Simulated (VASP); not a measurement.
Here is a VASP 6.6.1 calculation.

File INCAR:

```
SYSTEM = NdBi2S3
PREC = Accurate
ENCUT = 500
EDIFF = 1E-6
ISMEAR = 0
SIGMA = 0.2
LREAL = .False.
LASPH = .True.
NELM = 200
ALGO = Normal
ISIF = 2
LWAVE = .False.
LCHARG = .True.
GGA = PE
LELF = .True.
LVHAR = .True.
NBANDS = 38
GGA_COMPAT = .False.
LMAXMIX = 6
```

KPOINTS

```
Automatic mesh
0
Gamma
  4 4 2
  0 0 0
```

POSCAR

```
NdBi2S3
1.0
    5.1869346916      0.0000000000      0.0000000000
    0.0000000000      5.1869346916      0.0000000000
    0.0000000000      0.0000000000      9.7532545910
Nd Bi S
1 2 3
Direct
    0.5000000000      0.5000000000      0.0000000000
    0.5000000000      0.5000000000      0.6388903288
    0.5000000000      0.5000000000      0.3611096712
    0.0000000000      0.5000000000      0.0000000000
    0.5000000000      0.0000000000      0.0000000000
    0.0000000000      0.0000000000      0.5000000000
```

Potentials or basis: VASP PAW PBE potentials, release 64 (Nd_3, Bi_d, S), 4f in core.

Run with:

```console
$ cat potpaw_PBE.64/Nd_3/POTCAR potpaw_PBE.64/Bi_d/POTCAR potpaw_PBE.64/S/POTCAR > POTCAR
$ mpirun -np 1 vasp_std > vasp.out
```

Q: What does it give for the largest force?

A: 0.031 eV/Å.

Q: What does it give for the band gap on the k mesh?

A: Zero (an odd number of electrons rules out a gap without spin polarisation).

Q: Estimate the pressure.

A: 0.2 GPa.

Stress tensor (GPa, compression positive):
```
0.24 0.00 0.00
0.00 0.24 0.00
0.00 0.00 0.08
```

Caveat: spin-orbit coupling is left out, which moves the levels of the heavy elements; the 4f electrons are frozen in the core, so they carry no moment and show no levels; the run has no spin polarisation. Spin polarisation is off, so any magnetic state and its effect on volume and gap are missing.

Time and hardware: the PBE single point behind this (6 atoms in its input) took 1.8 min of wall time on one MPI rank of Intel Xeon Platinum 8488C (Sapphire Rapids). The host was shared, so the time is rough.
